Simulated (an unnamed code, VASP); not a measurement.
**Two plane-wave programs on SiGe**

```
CELL_PARAMETERS angstrom
3.90060 0.00000 0.00000
-1.95030 3.37802 0.00000
0.00000 0.00000 6.44339
ATOMIC_POSITIONS crystal
Si 0.66667 0.33333 0.87455
Si 0.33333 0.66667 0.37455
Ge 0.66667 0.33333 0.50045
Ge 0.33333 0.66667 0.00045
```

Alike in both runs: functional PBEsol; k mesh 12 × 12 × 6; occupations gaussian, width 0.02 eV; no spin polarisation.

The unnamed code relaxed the structure, and its values are those at the end. VASP's run is a single point on that final structure, the one shown.

```csv
,VASP,unnamed code
version,VASP 6.6.1,unnamed code
potentials or method,"VASP PAW PBE potentials, release 64 (Si, Ge_d)","scalar-relativistic, plane waves, PAW"
plane-wave cutoff (eV),520,420
valence electrons in the cell,36,36
```

|  | VASP | unnamed code | unnamed code less VASP |
| --- | --- | --- | --- |
| gap on the k mesh at the Fermi level (eV) | 0.35 | 0.35 | -0.001 |
| least direct gap on the mesh (eV) | 0.41 | 0.40 | -0.005 |
| pressure (GPa) | 0.0 | 0.0 | +0.03 |

VASP's potentials were made for PBE, not for PBEsol. The functional is the same, so the differences come from potentials, cutoffs and numerics.

How long it took:

- unnamed code: 49 s of wall time on 1 thread of an AMD EPYC 7R43 (Zen 3), started by `dft run input.yaml --threads 1 --pin off --max-ram 2560MiB --backend cpu --events-out ev --progress --plain --runs-dir out`.

Each time is that of a single run on a host shared with other jobs, which can slow it. The unnamed code's time covers its whole relaxation, of 4 steps. The unnamed code was a development build.
